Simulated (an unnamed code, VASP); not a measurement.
Ti2B3 in VASP and in the unnamed code

Contents of INCAR:

```
PREC = Accurate
ENCUT = 520
EDIFF = 1E-7
ISMEAR = 0
SIGMA = 0.1
LREAL = False
LASPH = True
NELM = 80
ALGO = Normal
ISIF = 2
LWAVE = False
LCHARG = False
GGA = PE
NBANDS = 24
```

The input KPOINTS:

```
regular mesh
0
Gamma
  6 6 4
```

POSCAR

```
Ti2B3
1.0
    3.3145167400      0.0000000000      0.0000000000
    0.0000000000      3.3145167400      0.0000000000
    0.0000000000      0.0000000000      4.5422569700
Ti B
2 3
Direct
    0.0000000000      0.5000000000      0.5000000000
    0.5000000000      0.0000000000      0.5000000000
    0.5000000000      0.5000000000      0.0000000000
    0.5000000000      0.5000000000      0.3273337900
    0.5000000000      0.5000000000      0.6726662100
```

Input for the unnamed code:

```yaml
crystal:
  lattice:
    - [3.31451674, 0.0, 0.0]
    - [0.0, 3.31451674, 0.0]
    - [0.0, 0.0, 4.54225697]
  atoms:
    - { symbol: Ti, position: [0.0, 0.5, 0.5] }
    - { symbol: Ti, position: [0.5, 0.0, 0.5] }
    - { symbol: B, position: [0.5, 0.5, 0.0] }
    - { symbol: B, position: [0.5, 0.5, 0.32733379] }
    - { symbol: B, position: [0.5, 0.5, 0.67266621] }
basis:
  ecutwfc: 420
kpoints:
  mp_grid: { grid: [6, 6, 4] }
hamiltonian:
  xc: pbe
scf:
  occupations: { method: gaussian, width: 0.1 }
  lower_state_search: "off"
output:
  forces: true
  stress: true
  eigenvalues: true
```

Alike in both runs: task single point; functional PBE; k mesh 6 × 6 × 4; occupations gaussian, width 0.1 eV; no spin polarisation.

|  | VASP | unnamed code |
| --- | --- | --- |
| version | VASP 6.6.1 | unnamed code |
| potentials or method | VASP PAW PBE potentials, release 64 (Ti_sv, B) | scalar-relativistic, plane waves, PAW |
| plane-wave cutoff (eV) | 520 | 420 |
| valence electrons in the cell | 33 | 33 |

|  | VASP | unnamed code | unnamed code less VASP |
| --- | --- | --- | --- |
| gap on the k mesh at the Fermi level (eV) | none | none | - |
| rms of the force components (eV/Å) | 2.325 | 2.319 | -0.0065 |

Atom by atom the forces differ by 0.006 eV/Å (rms over components). A gap of «none» marks a metal or a gap that the smearing closes.

Time and hardware:

- unnamed code: 4.4 s of wall time on 1 thread of an Intel Xeon at 2.5 GHz (Skylake/Cascade Lake), started by `dft run input.yaml --threads 1 --pin off --max-ram 2560MiB --backend cpu --events-out ev --progress --plain --runs-dir out`.

Each time is that of a single run on a shared host, so it is rough. A run may also have computed things that aren't shown. The unnamed code was a development build.
